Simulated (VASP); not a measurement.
# AlN (F-43m) in VASP: a series of runs

The runs below take AlN through vibrations by perturbation theory, elastic constants, with PBE.

Everything below comes from runs of VASP 6.6.1. Logs are shortened: lines on timing, memory, paths and dates and some standing lists are left out, and cuts for length are marked.

### 1 The cell of the first run

The structure is cubic, space group F-43m (No. 216). Conventional cell: a = 4.432 Å, b = 4.432 Å, c = 4.432 Å, α = 90.00°, β = 90.00°, γ = 90.00°. Al (site symmetry -43m) has 4 N at 1.92 Å within 2.5 Å. Within 2.5 Å of N (site symmetry -43m) lie 4 Al at 1.92 Å.

### 2 Vibrations by perturbation theory, PBE (phonons at volume x 1.02)

The input, INCAR:

```
ALGO = Normal ; EDIFF = 1E-8
ENCUT = 520 ; GGA = PE
IBRION = 8 ; ISIF = 2
ISMEAR = 0 ; LASPH = T
LCHARG = F ; LEPSILON = T
LREAL = F ; LWAVE = F
NELM = 60 ; NSW = 1
PREC = Accurate ; SIGMA = 0.01
```

The input, KPOINTS:

```
k-points
0
Gamma
  10 10 10
```

The input, POSCAR:

```
AlN
1.0
    0.0000000000      2.2161675774      2.2161675774
    2.2161675774      0.0000000000      2.2161675774
    2.2161675774      2.2161675774      0.0000000000
Al N
1 1
Direct
    0.0000000000      0.0000000000      0.0000000000
    0.7500000000      0.7500000000      0.7500000000
```

Potentials or basis: VASP PAW PBE potentials, release 64 (Al, N).

Run with:

```
cat potpaw_PBE.64/Al/POTCAR potpaw_PBE.64/N/POTCAR > POTCAR
mpirun -np 1 vasp_std > vasp.out
```

OUTCAR:

```text
EDIFF = 1E-8
   ENCUT = 520
   GGA = PE
   IBRION = 8
   ISIF = 2
   ISMEAR = 0
   LASPH = T
   LEPSILON = T
   LREAL = F
   NELM = 60
   NSW = 1
   PREC = Accurate

 ion  position               nearest neighbor table
   1  0.000  0.000  0.000-   2 1.92   2 1.92   2 1.92   2 1.92
   2  0.750  0.750  0.750-   1 1.92   1 1.92   1 1.92   1 1.92

  LATTYP: Found a face centered cubic cell.
 ALAT       =     4.4323351548

  Lattice vectors:

 A1 = (   0.0000000000,   2.2161675774,   2.2161675774)
 A2 = (   2.2161675774,   0.0000000000,   2.2161675774)
 A3 = (   2.2161675774,   2.2161675774,   0.0000000000)

Analysis of symmetry for initial positions (statically):
=====================================================================
 Subroutine PRICEL returns:
 Original cell was already a primitive cell.

 Routine SETGRP: Setting up the symmetry group for a
 face centered cubic supercell.

 Subroutine GETGRP returns: Found 24 space group operations
 (whereof 24 operations were pure point group operations)
 out of a pool of 48 trial point group operations.

The static configuration has the point symmetry T_d .

Analysis of symmetry for dynamics (positions and initial velocities):
=====================================================================
 Subroutine PRICEL returns:
 Original cell was already a primitive cell.

 Routine SETGRP: Setting up the symmetry group for a
 face centered cubic supercell.

 Subroutine GETGRP returns: Found 24 space group operations
 (whereof 24 operations were pure point group operations)
 out of a pool of 48 trial point group operations.

The dynamic configuration has the point symmetry T_d .

 Subroutine INISYM returns: Found 24 space group operations
 (whereof 24 operations are pure point group operations),
 and found     1 'primitive' translations

----------------------------------------------------------------------------------------

                                     Primitive cell

  volume of cell :      21.7690

  direct lattice vectors                    reciprocal lattice vectors
     0.000000000  2.216167577  2.216167577    -0.225614708  0.225614708  0.225614708
     2.216167577  0.000000000  2.216167577     0.225614708 -0.225614708  0.225614708
     2.216167577  2.216167577  0.000000000     0.225614708  0.225614708 -0.225614708

  length of vectors
     3.134134244  3.134134244  3.134134244     0.390776137  0.390776137  0.390776137

  position of ions in fractional coordinates (direct lattice)
     0.000000000  0.000000000  0.000000000
     0.750000000  0.750000000  0.750000000

  ion indices of the primitive-cell ions
   primitive index   ion index
                 1           1
                 2           2

----------------------------------------------------------------------------------------

 KPOINTS: k-points

Automatic generation of k-mesh.
 Grid dimensions read from file:
 generate k-points for:   10   10   10

 Generating k-lattice:

[... 411 lines left out ...]
 ------------------------------------------------------

 Free energy of the ion-electron system (eV)
  ---------------------------------------------------
  ---------------------------------------------------
  free energy    TOTEN  =        -0.24333294 eV

  energy without entropy =       -0.24333294

------------------------ aborting loop because EDIFF is reached ----------------------------------------

--------------------------------------- Ionic step        2  -------------------------------------------

------------------------ aborting loop because EDIFF is reached ----------------------------------------

--------------------------------------- Ionic step        3  -------------------------------------------

------------------------ aborting loop because EDIFF is reached ----------------------------------------

 PIEZOELECTRIC TENSOR FIELD DIRECTION 3  (e Angst)
 -----------------------------------------------------------------------------
    -0.00043  0.87010  0.00000           ( -0.00000  0.00511  0.00000)
     0.87010 -0.00043  0.00000           (  0.00511 -0.00000  0.00000)
     0.00000  0.00000  0.00046           (  0.00000  0.00000 -0.00000)

 PIEZOELECTRIC TENSOR FIELD DIRECTION 3  (C/m^2)
 -----------------------------------------------------------------------------
    -0.00031  0.64039  0.00000
     0.64039 -0.00031  0.00000
     0.00000  0.00000  0.00034

--------------------------------------- Ionic step        4  -------------------------------------------

------------------------ aborting loop because EDIFF is reached ----------------------------------------

[... ionic steps 5 to 6 ...]

--------------------------------------- Ionic step        7  -------------------------------------------

 Free energy of the ion-electron system (eV)
  ---------------------------------------------------
  ---------------------------------------------------
  free energy    TOTEN  =        -0.23764013 eV

  energy without entropy =       -0.23764013

------------------------ aborting loop because EDIFF is reached ----------------------------------------

 INTERNAL STRAIN TENSOR  FOR ION    2  DIRECTION 1   (eV/Angst):
 -----------------------------------------------------------------------------
    -0.00003  0.00000  0.00000
     0.00000  0.00031  6.98491
     0.00000  6.98491  0.00031

 MACROSCOPIC STATIC DIELECTRIC TENSOR (including local field effects in DFT)
 ------------------------------------------------------
           4.665276     0.000000    -0.000000
           0.000000     4.665276     0.000000
          -0.000000     0.000000     4.665276
 ------------------------------------------------------

 PIEZOELECTRIC TENSOR (including local field effects)  for field in x, y, z        (e  Angst)
          XX          YY          ZZ          XY          YZ          ZX
  --------------------------------------------------------------------------------
  x    -0.00000     0.00000    -0.00000     0.00000     0.86974     0.00000
  y    -0.00000     0.00000    -0.00000     0.00000     0.00000     0.86974
  z     0.00000     0.00000     0.00000     0.86974     0.00000     0.00000

 PIEZOELECTRIC TENSOR (including local field effects)  for field in x, y, z        (C/m^2)
          XX          YY          ZZ          XY          YZ          ZX
  --------------------------------------------------------------------------------
  x    -0.00000     0.00000    -0.00000     0.00000     0.64012     0.00000
  y    -0.00000     0.00000    -0.00000     0.00000     0.00000     0.64012
  z     0.00000     0.00000     0.00000     0.64012     0.00000     0.00000

 BORN EFFECTIVE CHARGES (including local field effects) (in |e|, cummulative output)
 ---------------------------------------------------------------------------------
 ion    1
    1     2.54028    -0.00000    -0.00000
    2     0.00000     2.54028     0.00000
    3     0.00000     0.00000     2.54028
 ion    2
    1    -2.54028     0.00000     0.00000
    2    -0.00000    -2.54028     0.00000
    3     0.00000     0.00000    -2.54028

 INTERNAL STRAIN TENSOR FOR ION    2 for displacements in x,y,z  (eV/Angst):
          X           Y           Z          XY          YZ          ZX
  --------------------------------------------------------------------------------
  x     0.00000     0.00000     0.00000     0.00000     6.98491     0.00000
  y    -0.00000     0.00000    -0.00000     0.00000     0.00000     6.98491
  z     0.00000     0.00000     0.00000     6.98491     0.00000     0.00000

 SECOND DERIVATIVES (NOT SYMMETRIZED)
 ------------------------------------
               1X          1Y          1Z          2X          2Y          2Z
  1X   -12.919265    0.000000    0.000000   12.919265    0.000000    0.000000
  1Y     0.000000  -12.919265    0.000000    0.000000   12.919265    0.000000
  1Z     0.000000    0.000000  -12.919265    0.000000    0.000000   12.919265
  2X    12.926886    0.000000    0.000000  -12.926886    0.000000    0.000000
  2Y     0.000000   12.926886    0.000000    0.000000  -12.926886    0.000000
  2Z     0.000000    0.000000   12.926886    0.000000    0.000000  -12.926886

 Eigenvectors and eigenvalues of the dynamical matrix
 ----------------------------------------------------

   1 f  =   18.511516 THz   116.311283 2PiTHz  617.477694 cm-1    76.557442 meV
             X         Y         Z           dx          dy          dz
      0.000000  0.000000  0.000000     0.000000    0.000000   -0.584384
      3.324251  3.324251  3.324251     0.000000    0.000000    0.811477
[... 21 lines left out ...]
   6 f/i=    0.002589 THz     0.016265 2PiTHz    0.086349 cm-1     0.010706 meV
             X         Y         Z           dx          dy          dz
      0.000000  0.000000  0.000000    -0.169567    0.793563    0.000000
      3.324251  3.324251  3.324251    -0.122113    0.571484    0.000000

--------------------------------------------------------------------------------------------------------

 MACROSCOPIC STATIC DIELECTRIC TENSOR IONIC CONTRIBUTION
 ------------------------------------------------------
           4.150731     0.000000    -0.000000
           0.000000     4.150731     0.000000
          -0.000000     0.000000     4.150731
 ------------------------------------------------------

 ELASTIC MODULI CONTR FROM IONIC RELAXATION (kBar)
 Direction    XX          YY          ZZ          XY          YZ          ZX
 --------------------------------------------------------------------------------
 XX          -0.0000     -0.0000     -0.0000     -0.0000      0.0000      0.0000
 YY          -0.0000     -0.0000     -0.0000     -0.0000     -0.0000      0.0000
 ZZ          -0.0000     -0.0000     -0.0000      0.0000     -0.0000      0.0000
 XY          -0.0000     -0.0000      0.0000   -257.8913      0.0000      0.0000
 YZ           0.0000     -0.0000     -0.0000      0.0000   -257.8913      0.0000
 ZX           0.0000      0.0000      0.0000      0.0000      0.0000   -257.8913
 --------------------------------------------------------------------------------

 PIEZOELECTRIC TENSOR IONIC CONTR  for field in x, y, z        (C/m^2)
          XX          YY          ZZ          XY          YZ          ZX
  --------------------------------------------------------------------------------
  x    -0.00000    -0.00000    -0.00000     0.00000    -0.97354     0.00000
  y     0.00000    -0.00000     0.00000     0.00000    -0.00000    -0.97354
  z    -0.00000    -0.00000     0.00000    -0.97354     0.00000     0.00000
```

It took 92 s on 1 thread of Intel Xeon Platinum 8375C at 2.90GHz (Ice Lake), shared host; peak memory 0.2 GiB.

Results:

| Item | Value |
| --- | --- |
| Electronic dielectric tensor (diagonal) | 4.67 |
| Born charges (mean of the diagonal) | Al +2.54; N -2.54 e |
| Highest phonon frequency at Γ, LO-TO splitting left out | 617 cm⁻¹ |

Phonon frequencies in cm⁻¹ (negative: imaginary):
```tsv
q point	frequencies
(0.000, 0.000, 0.000)	0 0 0 617 617 617
```

Electronic dielectric tensor:
```
4.67 0.00 0.00
0.00 4.67 0.00
0.00 0.00 4.67
```

Born effective charge tensors (e):
atom 1, Al
```
2.54 0.00 0.00
0.00 2.54 0.00
0.00 0.00 2.54
```
atom 2, N
```
-2.54  0.00  0.00
 0.00 -2.54  0.00
 0.00  0.00 -2.54
```

Caveat: the cell differs from its parent crystal (phonons at volume x 1.02); the cell wasn't relaxed at this level first, which shifts response properties.

### 3 Elastic constants, PBE

This run uses another cell than the first one, of 9.70 Å³/atom, 0.892 times its volume.

The input, INCAR:

```
SYSTEM = AlN
ALGO     = Normal         ! electronic algorithm
EDIFF    = 1E-8           ! SCF threshold, eV
ENCUT    = 600            ! plane-wave cutoff, eV
GGA      = PE             ! functional
IBRION   = 6              ! ionic algorithm
ISIF     = 3              ! what is computed and relaxed
ISMEAR   = 0              ! smearing method
LASPH    = .True.         ! aspherical terms in the spheres
LCHARG   = .True.         ! write CHGCAR
LREAL    = .False.        ! projectors in reciprocal space
LWAVE    = .False.        ! write WAVECAR
NELM     = 100            ! most SCF steps
NFREE    = 2            
NSW      = 1              ! ionic steps
POTIM    = 0.015          ! step
PREC     = Accurate       ! precision mode
SIGMA    = 0.01           ! smearing width, eV
```

The input, KPOINTS:

```
k-points
0
Gamma
  10 10 10
  0 0 0
```

The input, POSCAR:

```
AlN
1.0
    0.0000000000      2.1330057111      2.1330057111
    2.1330057111      0.0000000000      2.1330057111
    2.1330057111      2.1330057111      0.0000000000
Al N
1 1
Direct
    0.0000000000      0.0000000000      0.0000000000
    0.7500000000      0.7500000000      0.7500000000
```

Potentials or basis: VASP PAW PBE potentials, release 64 (Al, N).

Run with:

```
cat potpaw_PBE.64/Al/POTCAR potpaw_PBE.64/N/POTCAR > POTCAR
mpirun -np 1 vasp_std > vasp.out
```

It took 2.9 min on 1 thread of Intel Xeon Platinum 8375C at 2.90GHz (Ice Lake), shared host; peak memory 0.24 GiB.

It converged, with:

| Property | Result |
| --- | --- |
| Elastic constants C11, C12, C44 | 355, 235, 196 GPa |
| Voigt bulk modulus | 275 GPa |
| Highest phonon frequency at Γ, LO-TO splitting left out | 728 cm⁻¹ |

Phonon frequencies in cm⁻¹ (negative: imaginary):
| q point | frequencies |
| --- | --- |
| (0.000, 0.000, 0.000) | 0 0 0 728 728 728 |

Elastic tensor in Voigt notation (GPa, in the Cartesian axes of the cell as first typed):
```
355 235 235   0   0   0
235 355 235   0   0   0
235 235 355   0   0   0
  0   0   0 196   0   0
  0   0   0   0 196   0
  0   0   0   0   0 196
```

Clamped-ion elastic tensor (GPa):
```
355 235 235   0   0   0
235 355 235   0   0   0
235 235 355   0   0   0
  0   0   0 279   0   0
  0   0   0   0 279   0
  0   0   0   0   0 279
```

Pressure term: the cell is under a pressure of 21.7 GPa, the mean of the first three numbers on OUTCAR's first "in kB" line. With IBRION = 6, VASP's tables follow a convention in which the nine constants of the upper-left block (C11, C12, …, C33) lack the cell's pressure, while stability, moduli and sound speeds follow from the slopes of stress against strain, which include it. So 21.7 GPa was added to those nine, and the others, such as C44, are unchanged. That makes C11 355 GPa in place of 333, and the Voigt bulk modulus 275 GPa in place of 253.

Caveat: the cell is under stress, which shifts elastic constants.
